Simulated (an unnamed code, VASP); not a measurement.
## One calculation of Ti, two programs

INCAR

```
ALGO     = Fast           # electronic algorithm
EDIFF    = 1E-6           # SCF threshold, eV
EDIFFG   = -0.005         # ionic threshold
ENCUT    = 600            # plane-wave cutoff, eV
GGA      = PE             # functional
IBRION   = 2              # ionic algorithm
ISIF     = 3              # what is computed and relaxed
ISMEAR   = 0              # smearing method
IVDW     = 12             # dispersion correction
LASPH    = True           # aspherical terms in the spheres
LCHARG   = False          # write CHGCAR
LREAL    = False          # projectors in reciprocal space
LWAVE    = False          # write WAVECAR
NELM     = 60             # most SCF steps
NSW      = 100            # ionic steps
PREC     = Accurate       # precision mode
SIGMA    = 0.1            # smearing width, eV
```

File KPOINTS:

```
k-points
0
Gamma
  18 18 10
```

Contents of POSCAR:

```
Ti
1.0
    2.9499978604      0.0000000000      0.0000000000
   -1.4749989302      2.5547730882      0.0000000000
    0.0000000000      0.0000000000      4.6860000000
Ti
2
Direct
    0.3333333333      0.6666666667      0.2500000000
    0.6666666667      0.3333333333      0.7500000000
```

Input for the unnamed code:

```yaml
crystal:
  lattice:
    - [2.9499978604, 0.0, 0.0]
    - [-1.4749989302, 2.5547730882, 0.0]
    - [0.0, 0.0, 4.686]
  atoms:
    - { symbol: Ti, position: [0.3333333333, 0.6666666667, 0.25] }
    - { symbol: Ti, position: [0.6666666667, 0.3333333333, 0.75] }
basis:
  ecutwfc: 420
kpoints:
  mp_grid: { grid: [18, 18, 10] }
hamiltonian:
  xc: pbe
  dispersion: d3bj
scf:
  occupations: { method: gaussian, width: 0.1 }
output:
  forces: true
  stress: true
  eigenvalues: true
  write_density: true
  write_potential: true
  elf: true
  volumetric_format: npy
relax:
  adjacent_minimum: "off"
  f_tol: 0.005
  max_steps: 80
  cell: { stress_tol: 0.05 }
```

Alike in both runs: task relaxation of cell and atoms; functional PBE; dispersion D3(BJ); k mesh 18 × 18 × 10; occupations gaussian, width 0.1 eV; no spin polarisation.

```csv
,VASP,unnamed code
version,VASP 6.6.1,unnamed code
potentials or method,"VASP PAW PBE potentials, release 64 (Ti_sv)","scalar-relativistic, plane waves, PAW"
plane-wave cutoff (eV),600,420
valence electrons in the cell,24,24
```

```tsv
	VASP	unnamed code	unnamed code less VASP
gap on the k mesh at the Fermi level, each at its own relaxed structure (eV)	none	none	-
relaxed volume (Å³/atom)	16.45	16.50	+0.049
relaxed length of the cell vector where the two differ most in proportion (Å)	4.569	4.574	+0.0055
```

A gap of «none» marks a metal or a gap that the smearing closes.

Run times:

- unnamed code: 11 s of wall time on 4 threads of an Intel Xeon Platinum 8375C (Ice Lake), started by `dft run input.yaml --threads 4 --pin off --max-ram 10240MiB --backend cpu --events-out ev --progress --plain --runs-dir out`.

Each run was timed once on a host shared with other jobs, which can slow it. The unnamed code's time covers its whole relaxation, of 6 steps. The unnamed code was a development build.
